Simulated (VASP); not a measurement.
# Co (P6_3/mmc) in VASP: settings compared, part 2 of 2

VASP 6.6.1.

**4. Single point, PBEsol**

INCAR

```
  ALGO = Normal
  EDIFF = 1E-6
  ENCUT = 520
  GGA = PS
  ISIF = 2
  ISMEAR = -1
  LASPH = T
  LCHARG = T
  LELF = T
  LREAL = F
  LVHAR = T
  LWAVE = F
  NBANDS = 26
  NELM = 100
  PREC = Accurate
  SIGMA = 0.05
```

KPOINTS

```
k-points
0
Gamma
  12 12 4
```

POSCAR

```
Co
1.0
    2.4705617809      0.0000000000      0.0000000000
   -1.2352808905      2.1395692639      0.0000000000
    0.0000000000      0.0000000000      8.0882338000
Co
4
Direct
    0.6666666667      0.3333333333      0.7500000000
    0.0000000000      0.0000000000      0.5000000000
    0.3333333333      0.6666666667      0.2500000000
    0.0000000000      0.0000000000      0.0000000000
```

Potentials or basis: VASP PAW PBE potentials, release 64 (Co).

On the command line:

```console
$ cat potpaw_PBE.64/Co/POTCAR > POTCAR
$ mpirun -np 1 vasp_std > vasp.out
```

OUTCAR:

```text
EDIFF = 1E-6
   ENCUT = 520
   GGA = PS
   ISIF = 2
   ISMEAR = -1
   LASPH = T
   LREAL = F
   NELM = 100
   PREC = Accurate

 ion  position               nearest neighbor table
   1  0.667  0.333  0.750-   2 2.47   4 2.47   2 2.47   4 2.47   2 2.47   4 2.47
   2  0.000  0.000  0.500-   1 2.47   3 2.47   1 2.47   3 2.47   1 2.47   3 2.47
   3  0.333  0.667  0.250-   2 2.47   4 2.47   2 2.47   4 2.47   2 2.47   4 2.47
   4  0.000  0.000  0.000-   1 2.47   3 2.47   1 2.47   3 2.47   1 2.47   3 2.47

  LATTYP: Found a hexagonal cell.
 ALAT       =     2.4705617809
 C/A-ratio  =     3.2738439745

  Lattice vectors:

 A1 = (   2.4705617809,   0.0000000000,   0.0000000000)
 A2 = (  -1.2352808905,   2.1395692639,   0.0000000000)
 A3 = (   0.0000000000,   0.0000000000,   8.0882338000)

Analysis of symmetry for initial positions (statically):
=====================================================================
 Subroutine PRICEL returns:
 Original cell was already a primitive cell.

 Routine SETGRP: Setting up the symmetry group for a
 hexagonal supercell.

 Subroutine GETGRP returns: Found 24 space group operations
 (whereof 12 operations were pure point group operations)
 out of a pool of 24 trial point group operations.

The static configuration has the point symmetry D_3d.
 The point group associated with its full space group is D_6h.

Analysis of symmetry for dynamics (positions and initial velocities):
=====================================================================
 Subroutine PRICEL returns:
 Original cell was already a primitive cell.

 Routine SETGRP: Setting up the symmetry group for a
 hexagonal supercell.

 Subroutine GETGRP returns: Found 24 space group operations
 (whereof 12 operations were pure point group operations)
 out of a pool of 24 trial point group operations.

The dynamic configuration has the point symmetry D_3d.
 The point group associated with its full space group is D_6h.

 Subroutine INISYM returns: Found 24 space group operations
 (whereof 12 operations are pure point group operations),
 and found     1 'primitive' translations

----------------------------------------------------------------------------------------

                                     Primitive cell

  volume of cell :      42.7539

  direct lattice vectors                    reciprocal lattice vectors
     2.470561781  0.000000000  0.000000000     0.404766239  0.233691897  0.000000000
    -1.235280890  2.139569264  0.000000000     0.000000000  0.467383794  0.000000000
     0.000000000  0.000000000  8.088233800     0.000000000  0.000000000  0.123636386

  length of vectors
     2.470561781  2.470561781  8.088233800     0.467383794  0.467383794  0.123636386

  position of ions in fractional coordinates (direct lattice)
     0.666666667  0.333333333  0.750000000
     0.000000000  0.000000000  0.500000000
     0.333333333  0.666666667  0.250000000
     0.000000000  0.000000000  0.000000000

  ion indices of the primitive-cell ions
   primitive index   ion index
                 1           1
                 2           2
                 3           3
                 4           4

----------------------------------------------------------------------------------------

 KPOINTS: k-points

Automatic generation of k-mesh.
 Grid dimensions read from file:
 generate k-points for:   12   12    4

 Generating k-lattice:

  Cartesian coordinates                     Fractional coordinates (reciprocal lattice)
     0.033730520  0.019474325  0.000000000     0.083333333  0.000000000  0.000000000
     0.000000000  0.038948649  0.000000000     0.000000000  0.083333333  0.000000000
     0.000000000  0.000000000  0.030909097     0.000000000  0.000000000  0.250000000

  Length of vectors
     0.038948649  0.038948649  0.030909097

  Shift w.r.t. Gamma in fractional coordinates (k-lattice)
     0.000000000  0.000000000  0.000000000

 Subroutine IBZKPT returns following result:
 ===========================================

 Found     57 irreducible k-points:

 Following reciprocal coordinates:
            Coordinates               Weight
  0.000000  0.000000  0.000000      1.000000
  0.083333  0.000000  0.000000      6.000000
  0.166667 -0.000000  0.000000      6.000000
  0.250000  0.000000  0.000000      6.000000
  0.333333  0.000000  0.000000      6.000000
  0.416667  0.000000  0.000000      6.000000
[... 16 lines left out ...]
  0.250000  0.000000  0.250000     12.000000
  0.333333  0.000000  0.250000     12.000000
 [... further k-points ...]
   k-points           NKPTS =     57   k-points in BZ     NKDIM =     57   number of bands    NBANDS=     26
   number of dos      NEDOS =    301   number of ions     NIONS =      4
   total plane-waves  NPLWV =  19440
   dimension x,y,z NGX =    18 NGY =   18 NGZ =   60
   dimension x,y,z NGXF=    36 NGYF=   36 NGZF=  120
   ions per type =               4
   NGX,Y,Z   is equivalent  to a cutoff of  12.11, 12.11, 12.33 a.u.
   NGXF,Y,Z  is equivalent  to a cutoff of  24.22, 24.22, 24.66 a.u.
 SYSTEM =  unknown system
   PREC   = accura    normal or accurate (medium, high low for compatibility)
   ISTART =      0    job   : 0-new  1-cont  2-samecut
   ICHARG =      2    charge: 1-file 2-atom 10-const
   ISPIN  =      1    spin polarized calculation?
   LNONCOLLINEAR =      F non collinear calculations
   LSORBIT =      F    spin-orbit coupling
   LASPH  =      T    aspherical Exc in radial PAW
   ENCUT  =  520.0 eV  38.22 Ry    6.18 a.u.   4.59  4.59 15.04*2*pi/ulx,y,z
   NELM   =    100;   NELMIN=  2; NELMDL= -5     # of ELM steps
   EDIFF  = 0.1E-05   stopping-criterion for ELM
   LREAL  =      F    real-space projection
   EDIFFG = 0.1E-04   stopping-criterion for IOM
   NSW    =      0    number of steps for IOM
   IBRION =     -1    ionic relax: 0-MD 1-quasi-New 2-CG
   NFREE  =      0    steps in history (QN), initial steepest desc. (CG)
   ISIF   =      2    stress and relaxation
   ISYM   =      2    0-nonsym 1-usesym 2-fastsym
   POTIM  = 0.5000    time-step for ionic-motion
   TEBEG  =    0.0;   TEEND  =   0.0 temperature during run
   PSTRESS=    0.0 pullay stress
   NELECT =      36.0000    total number of electrons
   NUPDOWN=      -1.0000    fix difference up-down
   EMIN   =  10.00;   EMAX   =-10.00  energy-range for DOS
   EFERMI =   0.00;   METHOD = LEGACY
   ISMEAR =    -1;   SIGMA  =   0.05  broadening in eV -4-tet -1-fermi 0-gaus
   EFERMI_NEDOS =   21; number of points for ismear=-14 and -15
   IALGO  =     38    algorithm
   IMIX   =      4    mixing-type and parameters
     AMIX     =   0.40;   BMIX     =  1.00
     AMIX_MAG =   1.60;   BMIX_MAG =  1.00
  volume/ion in A,a.u.               =      10.69        72.13
  Fermi-wavevector in a.u.,A,eV,Ry     =   1.545908  2.921343 32.515647  2.389833
  Thomas-Fermi vector in A             =   2.651220
   LORBIT       =      0    0 simple, 1 ext, 2 COOP (PROOUT), +10 PAW based schemes
   GGA     = PS    functional components
   LHFCALC =     F    Hartree Fock is set to
   AEXX    =    0.0000 exact exchange contribution
   IVDW    =     0    specifies the selected vdW correction
   LEPSILON=     F    determine dielectric tensor
   LRPA    =     F    only Hartree local field effects (RPA)
 non-spin polarized calculation
  energy-cutoff  :      520.00
  volume of cell :       42.75
 maximum number of plane-waves:      1170
   NGX =  9   NGY =  9   NGZ = 31

 number of electron      35.9999992 magnetization

 Free energy of the ion-electron system (eV)
  ---------------------------------------------------
  ext. energy  EPLUGINS =         0.00000000
  ---------------------------------------------------
  free energy    TOTEN  =       -30.12838599 eV

  energy without entropy =      -30.04807978  energy(sigma->0) =      -30.08823288

 E-fermi :  10.1587     XC(G=0): -13.6865

 val. band max:       10.1541429416   @ k =   0.2500   0.0833   0.2500
 cond. band min:      10.1707079253   @ k =   0.3333   0.3333   0.2500
 fundamental gap:      0.0165649837
 Fermi energy:        10.1587121637

 k-point     1 :       0.0000    0.0000    0.0000
  band No.  band energies     occupation
      1       1.2399      2.00000
      2       3.5040      2.00000
      3       3.5091      2.00000
      4       5.4707      2.00000
      5       7.8683      2.00000
      6       7.8833      2.00000
[... 18 lines left out ...]
     25      16.9936      0.00000
     26      25.2890      0.00000
[... 644 lines left out ...]
      4       6.4220      2.00000
      5       6.7373      2.00000
      6       6.8752      2.00000
[... 18 lines left out ...]
     25      19.0944      0.00000
     26      20.3687      0.00000

 [... further k-points ...]
[... 5 lines left out ...]
  --------------------------------------------------------------------------------------
  -------------------------------------------------------------------------------------
  Total       -4.9716808     -4.9716808     -5.3668407      0.0000000      0.0000000     -0.0000000
  in kB     -186.3108097   -186.3108097   -201.1191947      0.0000000      0.0000000     -0.0000000
  external PRESSURE =    -191.2469381 kB  Pullay stress =       0.0000000 kB

 VOLUME and BASIS-vectors are now :
 -----------------------------------------------------------------------------
  energy-cutoff  :      520.00
  volume of cell :       42.75
      direct lattice vectors                 reciprocal lattice vectors
     2.470561781  0.000000000  0.000000000     0.404766239  0.233691897  0.000000000
    -1.235280890  2.139569264  0.000000000     0.000000000  0.467383794  0.000000000
     0.000000000  0.000000000  8.088233800     0.000000000  0.000000000  0.123636386

 POSITION                                       TOTAL-FORCE (eV/Angst)
 -----------------------------------------------------------------------------------
      1.23528      0.71319      6.06618         0.000000      0.000000     -0.000000
      0.00000      0.00000      4.04412         0.000000     -0.000000      0.000000
     -0.00000      1.42638      2.02206        -0.000000     -0.000000      0.000000
      0.00000      0.00000      0.00000        -0.000000     -0.000000      0.000000
 -----------------------------------------------------------------------------------
    total drift:                                0.000000     -0.000000      0.000000

  FREE ENERGIE OF THE ION-ELECTRON SYSTEM (eV)
  ---------------------------------------------------
  free  energy   TOTEN  =       -30.1283859876 eV

  energy  without entropy=      -30.0480797803  energy(sigma->0) =      -30.08823288
```

OSZICAR:

```text
N       E                     dE             d eps       ncg     rms          rms(c)
DAV:   1     0.234543042694E+03    0.23454E+03   -0.15645E+04  3020   0.186E+03
DAV:   2    -0.229647463823E+02   -0.25751E+03   -0.24502E+03  2972   0.343E+02
DAV:   3    -0.360475702727E+02   -0.13083E+02   -0.12230E+02  3068   0.108E+02
DAV:   4    -0.362692140012E+02   -0.22164E+00   -0.22098E+00  3634   0.136E+01
DAV:   5    -0.362758279724E+02   -0.66140E-02   -0.66133E-02  3772   0.187E+00    0.219E+01
DAV:   6    -0.312746729853E+02    0.50012E+01   -0.47458E+01  3082   0.985E+01    0.819E+00
DAV:   7    -0.302664859972E+02    0.10082E+01   -0.68147E+00  3116   0.386E+01    0.414E+00
DAV:   8    -0.318450760073E+02   -0.15786E+01   -0.63571E+00  3532   0.457E+01    0.184E+01
DAV:   9    -0.301526163324E+02    0.16925E+01   -0.24357E+00  3554   0.340E+01    0.762E-01
DAV:  10    -0.301346419351E+02    0.17974E-01   -0.95021E-02  3238   0.305E+00    0.429E-01
DAV:  11    -0.301296690019E+02    0.49729E-02   -0.38791E-03  3512   0.787E-01    0.192E-01
DAV:  12    -0.301283864153E+02    0.12826E-02   -0.50128E-04  3726   0.213E-01    0.553E-02
DAV:  13    -0.301283863101E+02    0.10528E-06   -0.51257E-05  3160   0.752E-02    0.199E-02
DAV:  14    -0.301283859876E+02    0.32246E-06   -0.32538E-06  2278   0.259E-02
   1 F= -.30128386E+02 E0= -.30088233E+02  d E =-.803062E-01
```

It took 30 s on 1 thread of Intel Xeon 6975P-C (Granite Rapids), shared host; peak memory 0.17 GiB.

What came out:

- Free energy: -30.1284 eV
- Pressure: -19.1 GPa
- Band gap on the k mesh: zero (band 18 reaches 10.61 eV, above the bottom of band 19 at 9.49 eV)

Caveat: the PAW data sets were made with another functional, which shifts forces and pressure a little; the run has no spin polarisation. Spin polarisation is off, so any magnetic state and its effect on volume and gap are missing.
